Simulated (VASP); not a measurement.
Runs of VASP 6.6.1 on Te2Pb. The structure is trigonal, space group R3m (No. 160). The conventional cell has a = 4.336 Å, b = 4.336 Å, c = 18.305 Å, α = 90.00°, β = 90.00°, γ = 120.00°. Pb (site symmetry 3m) has 7 Te at 3.16 to 4.18 Å and 6 Pb at 4.34 Å within 4.4 Å. Te (site symmetry 3m) has 3 Pb at 3.20 Å and 10 Te at 3.33 to 4.34 Å within 4.4 Å. Te (site symmetry 3m) has 4 Pb at 3.16 to 4.18 Å and 10 Te at 3.33 to 4.34 Å within 4.4 Å. 

```csv
level,k mesh,smearing,gap on the mesh (eV),pressure (GPa),largest force (eV/Å)
PBEsol,"6 × 6 × 6, shifted",fermi-dirac 0.02 eV,none,-1.0,0.02
PBEsol,6 × 6 × 6,fermi-dirac 0.5 eV,none,0.5,0.10
PBEsol+D3(BJ),6 × 6 × 6,fermi-dirac 0.02 eV,none,-3.0,0.11
PBEsol,4 × 4 × 4,fermi-dirac 0.02 eV,none,(a),0.19
```

Alike in all rows: task single point; potentials or basis VASP PAW PBE potentials, release 64 (Pb_d, Te); no spin polarisation; cell as given; cutoff (eV) 500.

**Question.** Fill in the values left out.

**Answer.** (a) -1.1.

Caveats: some runs use coarse meshes; the PAW data sets were made with another functional, which shifts forces and pressure a little; spin-orbit coupling is left out, which moves the levels of the heavy elements; so wide a smearing shifts energies and pressures (at least some runs); the cell stands under tension (at least some runs).

A k mesh can miss the band edges, and the runs leave out spin-orbit coupling on Pb, Te.

A gap of «none» marks levels without a gap at the run's occupations.

Wall-clock times with 3 atoms in the input: PBEsol single point (3 runs), 26 to 43 s each; PBEsol+D3(BJ) single point, 89 s. They ran on one MPI rank of various Intel Xeon processors. Launch command: `mpirun -np 1 vasp_std > vasp.out`. This isn't a like-for-like benchmark. The hosts were shared, so the times are rough.
